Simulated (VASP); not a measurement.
# Yb3InC (Pm-3m) in VASP: notebook, part 2 of 2

VASP 6.6.1.

### 4 Relaxation of cell and atoms, revPBE, target pressure 20 GPa, at which the enthalpy is minimised

INCAR

```
SYSTEM = Yb3InC
  PREC = Accurate
  ENCUT = 600
  EDIFF = 1E-7
  ISMEAR = 0
  SIGMA = 0.01
  LREAL = .FALSE.
  LASPH = .TRUE.
  NELM = 100
  ALGO = Normal
  ISIF = 3
  LWAVE = .FALSE.
  LCHARG = .FALSE.
  GGA = RE
  IBRION = 2
  NSW = 80
  EDIFFG = -0.1
  PSTRESS = 200.0
```

KPOINTS

```
Automatic mesh
0
G
  3 3 3
  0 0 0
```

POSCAR

```
Yb3InC
1.0
    5.0632470000      0.0000000000      0.0000000000
    0.0000000000      5.0632470000      0.0000000000
    0.0000000000      0.0000000000      5.0632470000
Yb In C
3 1 1
Direct
    0.5000000000      0.0000000000      0.5000000000
    0.5000000000      0.5000000000      0.0000000000
    0.0000000000      0.5000000000      0.5000000000
    0.0000000000      0.0000000000      0.0000000000
    0.5000000000      0.5000000000      0.5000000000
```

Potentials or basis: VASP PAW PBE potentials, release 64 (Yb, In_d, C).

On the command line:

```sh
$ cat potpaw_PBE.64/Yb/POTCAR potpaw_PBE.64/In_d/POTCAR potpaw_PBE.64/C/POTCAR > POTCAR
$ mpirun -np 1 vasp_std > vasp.out
```

OUTCAR:

```text
SYSTEM = Yb3InC
   PREC = Accurate
   ENCUT = 600
   EDIFF = 1E-7
   ISMEAR = 0
   LREAL = .FALSE.
   LASPH = .TRUE.
   NELM = 100
   ISIF = 3
   GGA = RE
   IBRION = 2
   NSW = 80
   EDIFFG = -0.1
   PSTRESS = 200.0

 ion  position               nearest neighbor table
   1  0.500  0.000  0.500-   5 2.53   5 2.53   4 3.58   2 3.58   2 3.58   4 3.58   2 3.58   3 3.58
                             3 3.58   2 3.58   3 3.58   4 3.58   4 3.58   3 3.58
   2  0.500  0.500  0.000-   5 2.53   5 2.53   4 3.58   1 3.58   1 3.58   3 3.58   3 3.58   1 3.58
                             4 3.58   1 3.58   3 3.58   4 3.58   3 3.58   4 3.58
   3  0.000  0.500  0.500-   5 2.53   5 2.53   4 3.58   1 3.58   2 3.58   4 3.58   1 3.58   4 3.58
                             4 3.58   1 3.58   2 3.58   2 3.58   2 3.58   1 3.58
   4  0.000  0.000  0.000-   1 3.58   2 3.58   3 3.58   1 3.58   3 3.58   2 3.58   3 3.58   3 3.58
                             1 3.58   2 3.58   1 3.58   2 3.58
   5  0.500  0.500  0.500-   1 2.53   2 2.53   3 2.53   2 2.53   1 2.53   3 2.53

  LATTYP: Found a simple cubic cell.
 ALAT       =     5.0632470000

  Lattice vectors:

 A1 = (   5.0632470000,   0.0000000000,   0.0000000000)
 A2 = (   0.0000000000,   5.0632470000,   0.0000000000)
 A3 = (   0.0000000000,   0.0000000000,   5.0632470000)

Analysis of symmetry for initial positions (statically):
=====================================================================
 Subroutine PRICEL returns:
 Original cell was already a primitive cell.

 Routine SETGRP: Setting up the symmetry group for a
 simple cubic supercell.

 Subroutine GETGRP returns: Found 48 space group operations
[... 138 lines left out ...]
 maximum number of plane-waves:      4385
   NGX = 21   NGY = 21   NGZ = 21

--------------------------------------- Ionic step        1  -------------------------------------------

 number of electron      89.0000077 magnetization

 Free energy of the ion-electron system (eV)
  ---------------------------------------------------
  ext. energy  EPLUGINS =         0.00000000
  ---------------------------------------------------
  free energy    TOTEN  =       -21.84825220 eV

  energy without entropy =      -21.84670393  energy(sigma->0) =      -21.84747806

 E-fermi :   2.8759     XC(G=0):  -9.9821

 val. band max:        2.8596401758   @ k =   0.3333   0.0000   0.0000
 cond. band min:       2.8836729053   @ k =   0.3333   0.3333   0.0000
 fundamental gap:      0.0240327295
 Fermi energy:         2.8758974216

 k-point     1 :       0.0000    0.0000    0.0000
  band No.  band energies     occupation
      1     -48.5870      2.00000
      2     -48.5607      2.00000
      3     -48.5607      2.00000
      4     -21.0132      2.00000
      5     -21.0132      2.00000
      6     -21.0132      2.00000
[... 335 lines left out ...]
--------------------------------------- Ionic step        4  -------------------------------------------

 number of electron      88.9999972 magnetization

 Free energy of the ion-electron system (eV)
  ---------------------------------------------------
  ext. energy  EPLUGINS =         0.00000000
  ---------------------------------------------------
  free energy    TOTEN  =       -20.64077715 eV

  energy without entropy =      -20.63749327  energy(sigma->0) =      -20.63913521

 E-fermi :   4.4721     XC(G=0): -11.4904

 val. band max:        4.3922373538   @ k =   0.3333   0.3333   0.0000
 cond. band min:       4.4751134726   @ k =   0.3333   0.3333   0.0000
 fundamental gap:      0.0828761187
 Fermi energy:         4.4720698470

 k-point     1 :       0.0000    0.0000    0.0000
  band No.  band energies     occupation
      1     -46.7510      2.00000
      2     -46.6506      2.00000
      3     -46.6506      2.00000
      4     -19.4460      2.00000
      5     -19.4460      2.00000
      6     -19.4460      2.00000
[... 249 lines left out ...]
  energy  without entropy=      -20.6374932709  energy(sigma->0) =      -20.63913521

  enthalpy is  TOTEN    =        -8.6003259783 eV   P V=       12.0404511719

 reached required accuracy - stopping structural energy minimisation
```

OSZICAR:

```text
N       E                     dE             d eps       ncg     rms          rms(c)
DAV:   1     0.103276634195E+04    0.10328E+04   -0.30165E+04   642   0.119E+04
DAV:   2     0.260731216673E+03   -0.77204E+03   -0.72747E+03   730   0.168E+03
DAV:   3     0.261069119543E+02   -0.23462E+03   -0.22946E+03   607   0.423E+02
[... 191 lines left out ...]
DAV:  34    -0.206407767862E+02    0.83244E-07   -0.21212E-06   648   0.453E-02    0.217E-02
DAV:  35    -0.206407770248E+02   -0.23862E-06   -0.12930E-06   576   0.148E-02    0.164E-02
DAV:  36    -0.206407772645E+02   -0.23968E-06   -0.59964E-08   242   0.120E-02    0.122E-02
DAV:  37    -0.206407771067E+02    0.15772E-06   -0.69322E-08   242   0.286E-02    0.602E-03
DAV:  38    -0.206407771501E+02   -0.43387E-07   -0.60694E-08   258   0.165E-02
   4 F= -.86003260E+01 E0= -.85986840E+01  d E =-.295550E+01
```

CONTCAR:

```text
Yb3InC
   1.00000000000000
     4.5860746094085716    0.0000000000000000   -0.0000000000000000
     0.0000000000000000    4.5860746094085716    0.0000000000000000
     0.0000000000000000    0.0000000000000000    4.5860746094085716
  Yb              In              C
     3     1     1
Direct
     0.5000000000000000    0.0000000000000000    0.5000000000000000
     0.5000000000000000    0.5000000000000000    0.0000000000000000
     0.0000000000000000    0.5000000000000000    0.5000000000000000
     0.0000000000000000    0.0000000000000000    0.0000000000000000
     0.5000000000000000    0.5000000000000000    0.5000000000000000

  0.00000000E+00  0.00000000E+00  0.00000000E+00
  0.00000000E+00  0.00000000E+00  0.00000000E+00
  0.00000000E+00  0.00000000E+00  0.00000000E+00
  0.00000000E+00  0.00000000E+00  0.00000000E+00
  0.00000000E+00  0.00000000E+00  0.00000000E+00
```

Run time: 12 min. Hardware: 1 thread of Intel Xeon 6975P-C (Granite Rapids), shared host; peak memory 0.27 GiB.

What came out:

* Free energy: -20.6408 eV
* Relaxed volume: 19.29 Å³/atom
* Relaxed cell: a = 4.586 Å, b = 4.586 Å, c = 4.586 Å, α = 90.00°, β = 90.00°, γ = 90.00°
* Space group after relaxing (to 0.05 Å): Pm-3m (No. 221)
* Energy change on relaxing (the enthalpy is what falls): +241.5 meV/atom
* Ionic steps: 4
* Pressure after relaxing: 19.4 GPa

Step by step:
```csv
step,energy change (eV),largest force (eV/Å),pressure (GPa),volume (Å³)
1,0.0000,0.0000,-2.02,129.80
2,7.1047,0.0000,71.77,73.65
3,1.0871,0.0000,18.39,97.48
4,1.2075,0.0000,19.39,96.45
```

Final structure:
```yaml
crystal:
  lattice:
    - [4.58607, 0.00000, 0.00000]
    - [0.00000, 4.58607, 0.00000]
    - [0.00000, 0.00000, 4.58607]
  atoms:
    - { symbol: Yb, position: [0.50000, 0.00000, 0.50000] }
    - { symbol: Yb, position: [0.50000, 0.50000, 0.00000] }
    - { symbol: Yb, position: [0.00000, 0.50000, 0.50000] }
    - { symbol: In, position: [0.00000, 0.00000, 0.00000] }
    - { symbol: C, position: [0.50000, 0.50000, 0.50000] }
```

Caveat: the k points lie up to 0.46 Å⁻¹ apart in the final cell; the cell is relaxed towards a set pressure, so the enthalpy falls and the energy may rise; the volume moved by over 15 % at a fixed basis, so the end points are rough; the PAW data sets were made with another functional, which shifts forces and pressure a little; spin-orbit coupling is left out, which moves the levels of the heavy elements; without U or exact exchange the f levels are misplaced, which can close gaps and shift moments and volumes. Spin polarisation is off, so any magnetic state and its effect on volume and gap are missing.

### 5 The runs side by side

```csv
cell,gap on the mesh (eV),pressure (GPa)
relaxed to 5 GPa,none,4.4
relaxed to 10 GPa,none,10.6
relaxed to 20 GPa,none,19.4
```

Alike in all rows: task relaxation of cell and atoms; level revPBE; potentials or basis VASP PAW PBE potentials, release 64 (Yb, In_d, C); no spin polarisation; k mesh 3 × 3 × 3; cutoff (eV) 600; smearing gaussian 0.01 eV.

Caveats: all runs use coarse meshes; the cell is relaxed towards a set pressure, so the enthalpy falls and the energy may rise; the PAW data sets were made with another functional, which shifts forces and pressure a little; spin-orbit coupling is left out, which moves the levels of the heavy elements; without U or exact exchange the f levels are misplaced, which can close gaps and shift moments and volumes; the volume moved by over 15 % at a fixed basis, so the end points are rough (some runs).

Total energies depend on the potentials used, so only differences within one code and one set of settings carry meaning.
